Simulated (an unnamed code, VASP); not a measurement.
**Two plane-wave programs on GeCl2**

INCAR

```
PREC = Accurate ; ENCUT = 520
EDIFF = 1E-6 ; ISMEAR = 0
SIGMA = 0.02 ; LREAL = F
LASPH = T ; NELM = 80
ALGO = Normal ; ISIF = 2
LWAVE = F ; LCHARG = F
GGA = PE ; NBANDS = 21
```

KPOINTS

```
Automatic mesh
0
Gamma
  6 6 6
```

The input POSCAR:

```
GeCl2
1.0
    0.0000000000      3.3423911577      3.3423911577
    3.3423911577      0.0000000000      3.3423911577
    3.3423911577      3.3423911577      0.0000000000
Ge Cl
1 2
Direct
    0.0000000000      0.0000000000      0.0000000000
    0.2500000000      0.2500000000      0.2500000000
    0.7500000000      0.7500000000      0.7500000000
```

Input for the unnamed code:

```yaml
crystal:
  lattice:
    - [0.0, 3.3423911577, 3.3423911577]
    - [3.3423911577, 0.0, 3.3423911577]
    - [3.3423911577, 3.3423911577, 0.0]
  atoms:
    - { symbol: Ge, position: [0.0, 0.0, 0.0] }
    - { symbol: Cl, position: [0.25, 0.25, 0.25] }
    - { symbol: Cl, position: [0.75, 0.75, 0.75] }
basis:
  ecutwfc: 420
kpoints:
  mp_grid: { grid: [6, 6, 6] }
hamiltonian:
  xc: pbe
scf:
  occupations: { method: gaussian, width: 0.02 }
output:
  forces: true
  stress: true
  eigenvalues: true
```

Alike in both runs: task single point; functional PBE; k mesh 6 × 6 × 6; occupations gaussian, width 0.02 eV; no spin polarisation.

```csv
,VASP,unnamed code
version,VASP 6.6.1,unnamed code
potentials or method,"VASP PAW PBE potentials, release 64 (Ge_d, Cl)","scalar-relativistic, plane waves, PAW"
plane-wave cutoff (eV),520,420
valence electrons in the cell,28,28
```

VASP gave:

```
gap on the k mesh at the Fermi level (eV) : 2.72
least direct gap on the mesh (eV)         : 3.00
pressure (GPa)                            : -1.3
```

Question: Which values does the unnamed code return?

Answer: gap on the k mesh at the Fermi level (eV): 2.72; least direct gap on the mesh (eV): 3.00; pressure (GPa): -1.2.

Run times:

|  | unnamed code | VASP |
| --- | --- | --- |
| wall time | 0.6 s | not given |
| run on | 1 thread | 1 core |
| processor | AMD EPYC 9R45 (Zen 5) | Intel Xeon Platinum 8488C (Sapphire Rapids) |
| launch command | `dft run input.yaml --threads 1 --pin off --max-ram 2048MiB --backend cpu --events-out ev --progress --plain --runs-dir out` | `mpirun -np 1 vasp_std > vasp.out` |

Each run was timed once on a host shared with other jobs, which can slow it. A time includes anything else that the run computed. The unnamed code was a development build.
